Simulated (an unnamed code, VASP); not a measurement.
One calculation of Cu, two programs

Contents of POSCAR:

```
Cu
1.0
    2.5305027254      0.0000000000      0.0000000000
   -1.2652513627      2.1914796445      0.0000000000
    0.0000000000      0.0000000000      4.1298555601
Cu
2
Direct
    0.3333333333      0.6666666667      0.2572641766
    0.6666666667      0.3333333333      0.7427358234
```

File INCAR.step1:

```
SYSTEM = Cu
PREC = Accurate
ENCUT = 520
ISMEAR = 0
SIGMA = 0.15
LREAL = .False.
LASPH = .True.
NELM = 80
NBANDS = 18
GGA = PE
ALGO = Normal
EDIFF = 1E-4
LWAVE = .True.
LCHARG = .False.
```

File INCAR.step2:

```
SYSTEM = Cu
PREC = Accurate
ENCUT = 520
EDIFF = 1E-7
ISMEAR = 0
SIGMA = 0.15
LREAL = .False.
LASPH = .True.
NELM = 80
ALGO = Normal
ISIF = 2
LWAVE = .False.
LCHARG = .False.
METAGGA = R2SCAN
LMIXTAU = .True.
NBANDS = 18
ISTART = 1
```

File KPOINTS:

```
regular mesh
0
Gamma
  30 30 14
  0 0 0
```

Input for the unnamed code:

```yaml
crystal:
  lattice:
    - [2.5305027254, 0.0, 0.0]
    - [-1.2652513627, 2.1914796445, 0.0]
    - [0.0, 0.0, 4.1298555601]
  atoms:
    - { symbol: Cu, position: [0.3333333333, 0.6666666667, 0.2572641766] }
    - { symbol: Cu, position: [0.6666666667, 0.3333333333, 0.7427358234] }
basis:
  ecutwfc: 500
kpoints:
  mp_grid: { grid: [30, 30, 14] }
hamiltonian:
  xc: r2scan
scf:
  occupations: { method: gaussian, width: 0.15 }
output:
  forces: true
  stress: true
  eigenvalues: true
```

Change from the starting cell: mode 6 (259.0 1/cm) frozen in, largest displacement +0.030 Å.

Alike in both runs: task single point; functional r2SCAN; k mesh 30 × 30 × 14; occupations gaussian, width 0.15 eV; no spin polarisation.

```csv
,VASP,unnamed code
version,VASP 6.6.1,unnamed code
potentials or method,"VASP PAW PBE potentials, release 64 (Cu)","scalar-relativistic, plane waves, PAW"
plane-wave cutoff (eV),520,500
valence electrons in the cell,22,38
```

```tsv
	VASP	unnamed code	unnamed code less VASP
gap on the k mesh at the Fermi level (eV)	none	none	-
pressure (GPa)	1.1	0.4	-0.71
traceless stress, the component that is largest in VASP (GPa)	0.82	0.92	+0.102
rms of the force components (eV/Å)	0.276	0.273	-0.0030
```

VASP's potentials were made for PBE, not for r2SCAN. Atom by atom the forces differ by 0.003 eV/Å (rms over components). A gap of «none» marks a metal or a gap that the smearing closes. The functional is the same, so the differences come from potentials, cutoffs and numerics. VASP's potentials hold 22 valence electrons a cell and the unnamed code's 38, so a difference there can come from the potentials and not from the codes.

How long it took:

- unnamed code: 60 s of wall time on 2 threads of an Intel Xeon at 2.5 GHz (Skylake/Cascade Lake), started by `dft run input.yaml --threads 2 --pin off --max-ram 5120MiB --backend cpu --events-out ev --progress --plain --runs-dir out`.

Each time is that of a single run on a shared host, so it is rough. A time includes anything else that the run computed. The unnamed code was a development build. These times show the scale of the cost.
